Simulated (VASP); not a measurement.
AgI:

```
CELL_PARAMETERS angstrom
4.59000 0.00000 0.00000
-2.29500 3.97506 0.00000
0.00000 0.00000 7.52000
ATOMIC_POSITIONS crystal
I 0.32237 0.65442 0.50058
I 0.68763 0.30367 0.00616
Ag 0.34056 0.66431 0.14505
Ag 0.65721 0.34133 0.61949
```

This cell differs from its parent crystal: atoms moved at random.

```yaml
Program: VASP 6.6.1
Task: relaxation of the atoms
Functional: rSCAN
Potentials_or_basis: VASP PAW PBE potentials, release 64 (I, Ag)
Cutoff: 500 eV
k_mesh: 6 × 6 × 3
Occupations: gaussian, width 0.03 eV
Spin: no spin polarisation
```

At the start: pressure 1.4 GPa; volume 34.30 Å³/atom.

**Question.** Where does the relaxation end?

**Answer.** Over 28 steps the energy falls by 21.4 meV/atom at a fixed cell; space group P1 (No. 1, to 0.1 Å) before, P6_3mc (No. 186, to 0.1 Å).

The path:
```tsv
step	energy change (eV)	largest force (eV/Å)	pressure (GPa)
1	0.0000	0.5551	1.41
2	-0.0359	0.3888	1.23
3	-0.0676	0.2462	1.06
4	-0.0680	0.2209	1.06
5	-0.0755	0.1690	1.04
6	-0.0826	0.0763	1.03
7	-0.0830	0.0854	1.02
8	-0.0830	0.0839	1.02
9	-0.0840	0.0355	1.02
10	-0.0843	0.0313	1.02
11	-0.0845	0.0181	1.02
12	-0.0846	0.0122	1.02
13	-0.0846	0.0134	1.02
14	-0.0847	0.0084	1.02
15	-0.0847	0.0087	1.02
16	-0.0847	0.0082	1.02
17	-0.0848	0.0072	1.02
18	-0.0850	0.0136	1.03
19	-0.0851	0.0290	1.04
20	-0.0851	0.0283	1.04
21	-0.0852	0.0264	1.04
22	-0.0852	0.0225	1.04
23	-0.0853	0.0150	1.04
24	-0.0854	0.0100	1.04
25	-0.0854	0.0086	1.04
26	-0.0854	0.0086	1.04
27	-0.0854	0.0053	1.04
28	-0.0854	0.0019	1.04
```

Final structure:
```
I Ag
1.0
     4.59000    0.00000    0.00000
    -2.29500    3.97506    0.00000
     0.00000    0.00000    7.52000
I Ag
2 2
Cartesian
  0.0323 2.6140 3.7963
  2.3221 1.2890 0.0368
  0.0266 2.6138 0.9835
  2.3279 1.2892 4.7434
```

Caveat: the cell differs from its parent crystal (atoms moved at random); the PAW data sets were made with another functional, which shifts forces and pressure a little.

Run time: the rSCAN relaxation behind this (4 atoms in its input) needed 13 min of wall time on 8 MPI ranks of Intel Xeon 6975P-C (Granite Rapids). Command: `mpirun -np 8 vasp_std > vasp.out`. The host was shared, so the time is rough.
